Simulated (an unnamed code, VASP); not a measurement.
Two plane-wave programs on Ga2Sb2CO

```
Sb Ga O C
1.0
     4.33438    0.00000    0.00000
    -2.16719    3.75368    0.00000
     0.00000    0.00000   23.61974
Sb Ga O C
2 2 1 1
Cartesian
  0.0000 0.0000 4.0000
  0.0000 2.5025 7.6992
  0.0000 2.5025 4.8848
  2.1672 1.2512 8.4697
  2.1672 2.0854 11.5697
  2.1672 2.0854 12.7197
```

Alike in both runs: task single point; functional PBE; dispersion D3(BJ); k mesh 6 × 6 × 1; occupations gaussian, width 0.1 eV; no spin polarisation.

|  | VASP | unnamed code |
| --- | --- | --- |
| version | VASP 6.6.1 | unnamed code |
| potentials or method | VASP PAW PBE potentials, release 64 (Sb_d_GW, Ga_d, O, C) | scalar-relativistic, plane waves, PAW |
| plane-wave cutoff (eV) | 520 | 420 |
| valence electrons in the cell | 66 | 66 |

```tsv
	VASP	unnamed code	unnamed code less VASP
gap on the k mesh at the Fermi level (eV)	0.05	0.05	0.000
least direct gap on the mesh (eV)	0.10	0.10	+0.004
rms of the force components (eV/Å)	0.232	0.500	+0.2680
```

One of these differences is far larger than is usual between the two programs; its cause wasn't traced. The unnamed code's warnings: xc potential rough in thin density.

Spin-orbit coupling is off throughout. Noted on VASP's run: the standard files for N, O and F lose accuracy on very short bonds.

Time and hardware:

- unnamed code: 31 s of wall time on 1 thread of an Arm Neoverse V1, started by `dft run input.yaml --threads 1 --pin off --max-ram 3072MiB --backend cpu --events-out ev --progress --plain --runs-dir out`.

Each run was timed once on a host shared with other jobs, which can slow it. A time includes anything else that the run computed. The unnamed code was a development build. These times show the scale of the cost.
